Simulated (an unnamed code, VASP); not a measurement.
## Two plane-wave programs on GaP

```
CELL_PARAMETERS angstrom
0.02092 2.71916 2.69825
2.71916 0.02092 2.69825
2.74008 2.74008 0.00000
ATOMIC_POSITIONS crystal
Ga 0.00110 0.00110 0.99890
P 0.24890 0.24890 0.25110
```

Change from the starting cell: strained cell.

Alike in both runs: functional r2SCAN; k mesh 8 × 8 × 8; occupations gaussian, width 0.02 eV; no spin polarisation.

The unnamed code relaxed the structure, and its values are those at the end. VASP's run is a single point on that final structure, the one shown.

|  | VASP | unnamed code |
| --- | --- | --- |
| version | VASP 6.6.1 | unnamed code |
| potentials or method | VASP PAW PBE potentials, release 64 (Ga_d, P), cutoff 550 eV | scalar-relativistic, plane waves, PAW |
| valence electrons in the cell | 18 | 18 |

```csv
,VASP,unnamed code,unnamed code less VASP
gap on the k mesh at the Fermi level (eV),1.73,1.72,-0.005
least direct gap on the mesh (eV),2.41,2.43,+0.022
pressure (GPa),1.3,1.4,+0.05
```

VASP's potentials were made for PBE, not for r2SCAN. The functional is the same, so the differences come from potentials, cutoffs and numerics. The unnamed code's warnings: stress scf threshold loose.

Time and hardware:

|  | unnamed code | VASP |
| --- | --- | --- |
| wall time | 7.2 s | not given |
| run on | 4 threads | 1 core |
| processor | AMD EPYC 7R13 (Zen 3) | Intel Xeon Platinum 8559C (Emerald Rapids) |
| launch command | `dft run input.yaml --threads 4 --pin off --max-ram 8192MiB --backend cpu --events-out ev --progress --plain --runs-dir out` | `mpirun -np 1 vasp_std > vasp.out` |

Each run was timed once on a host shared with other jobs, which can slow it. The unnamed code's time covers its whole relaxation, of 2 steps. The unnamed code was a development build. These times show the scale of the cost.
